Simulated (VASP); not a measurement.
A run of VASP 6.6.1:

File INCAR:

```
SYSTEM = SrCl2
  ALGO = Normal
  EDIFF = 1E-6
  ENCUT = 520
  GGA = PE
  ISIF = 2
  ISMEAR = 0
  LASPH = .TRUE.
  LCHARG = .FALSE.
  LREAL = .FALSE.
  LWAVE = .FALSE.
  NBANDS = 19
  NELM = 80
  PREC = Accurate
  SIGMA = 0.05
```

The input KPOINTS:

```
k-points
0
G
  6 6 6
  0 0 0
```

The input POSCAR:

```
SrCl2
1.0
    0.0000000000      3.6072069568      3.6248030883
    3.3256688528      0.0000000000      3.6248030883
    3.3256688528      3.6072069568      0.0000000000
Sr Cl
1 2
Direct
    0.0000000000      0.0000000000      0.0000000000
    0.2500000000      0.2500000000      0.2500000000
    0.7500000000      0.7500000000      0.7500000000
```

Potentials or basis: VASP PAW PBE potentials, release 64 (Sr_sv, Cl).

Launch:

```console
$ cat potpaw_PBE.64/Sr_sv/POTCAR potpaw_PBE.64/Cl/POTCAR > POTCAR
$ mpirun -np 1 vasp_std > vasp.out
```

Hardware: 1 thread of Oxide Virtual Turin-like Processor (shared host).

Q: How long does it take, and how much memory?

A: It took 2.4 min on 1 thread of Oxide Virtual Turin-like Processor, on a shared host, peak memory 0.23 GiB. Counts: scf iterations 14, k points 46.
